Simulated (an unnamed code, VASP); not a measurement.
## One calculation of Ga2O3, two programs

Contents of INCAR:

```
PREC = Accurate ; ENCUT = 1000
EDIFF = 1E-8 ; ISMEAR = -1
SIGMA = 0.01 ; LREAL = F
LASPH = T ; NELM = 120
ALGO = Normal ; ISIF = 2
LWAVE = F ; LCHARG = F
GGA = PE ; LEFG = T
NBANDS = 55 ; GGA_COMPAT = F
```

Contents of KPOINTS:

```
Automatic mesh
0
Gamma
  7 7 7
```

POSCAR

```
Ga2O3
1.0
    2.4986991939      1.4426246522      4.4835497685
   -2.4986991939      1.4426246522      4.4835497685
    0.0000000000     -2.8852493044      4.4835497685
Ga O
4 6
Direct
    0.8555855800      0.8555855800      0.8555855800
    0.6444144200      0.6444144200      0.6444144200
    0.1444144200      0.1444144200      0.1444144200
    0.3555855800      0.3555855800      0.3555855800
    0.7500000000      0.4468328200      0.0531671800
    0.4468328200      0.0531671800      0.7500000000
    0.0531671800      0.7500000000      0.4468328200
    0.2500000000      0.5531671800      0.9468328200
    0.9468328200      0.2500000000      0.5531671800
    0.5531671800      0.9468328200      0.2500000000
```

Input for the unnamed code:

```yaml
crystal:
  lattice:
    - [2.4986991939, 1.4426246522, 4.4835497685]
    - [-2.4986991939, 1.4426246522, 4.4835497685]
    - [0.0, -2.8852493044, 4.4835497685]
  atoms:
    - { symbol: Ga, position: [0.85558558, 0.85558558, 0.85558558] }
    - { symbol: Ga, position: [0.64441442, 0.64441442, 0.64441442] }
    - { symbol: Ga, position: [0.14441442, 0.14441442, 0.14441442] }
    - { symbol: Ga, position: [0.35558558, 0.35558558, 0.35558558] }
    - { symbol: O, position: [0.75, 0.44683282, 0.05316718] }
    - { symbol: O, position: [0.44683282, 0.05316718, 0.75] }
    - { symbol: O, position: [0.05316718, 0.75, 0.44683282] }
    - { symbol: O, position: [0.25, 0.55316718, 0.94683282] }
    - { symbol: O, position: [0.94683282, 0.25, 0.55316718] }
    - { symbol: O, position: [0.55316718, 0.94683282, 0.25] }
kpoints:
  mp_grid: { grid: [7, 7, 7] }
scf:
  occupations: { method: fermi_dirac, width: 0.01 }
hamiltonian:
  xc: pbe
  pseudopotentials: { kind: paw }
output:
  forces: true
  stress: true
  populations: true
  efg:
    quadrupole_moments_barn: { Ga: 0.107, O: -0.02558 }
    contact_densities: true
```

Alike in both runs: task electric field gradients; functional PBE; k mesh 7 × 7 × 7; occupations fermi-dirac, width 0.01 eV; no spin polarisation.

|  | VASP | unnamed code |
| --- | --- | --- |
| version | VASP 6.6.1 | unnamed code |
| potentials or method | VASP PAW PBE potentials, release 64 (Ga_d, O_h) | plane-wave PAW, scalar-relativistic |
| plane-wave cutoff (eV) | 1000 | 420 |
| valence electrons in the cell | 88 | 88 |

VASP gave:

* gap on the k mesh at the Fermi level (eV): 2.79
* rms of the force components (eV/Å): 0.028
* size of Vzz on the site where it differs most (V/Å²): 24.0

**Question.** Which values does the unnamed code return?

**Answer.** gap on the k mesh at the Fermi level (eV): 2.79; rms of the force components (eV/Å): 0.018; size of Vzz on the site where it differs most (V/Å²): 25.8.

Atom by atom the forces differ by 0.010 eV/Å (rms over components).

How long it took:

|  | unnamed code | VASP |
| --- | --- | --- |
| wall time | 17 s | not given |
| run on | 1 thread | 1 core |
| processor | Arm Neoverse V2 | Intel Xeon Platinum 8488C (Sapphire Rapids) |
| launch command | `dft run input.yaml --threads 1 --pin off --max-ram 3072MiB --backend cpu --events-out ev --progress --plain --runs-dir out` | `mpirun -np 1 vasp_std > vasp.out` |

Each run was timed once on a host shared with other jobs, which can slow it. A run may also have computed things that aren't shown. The unnamed code was a development build.
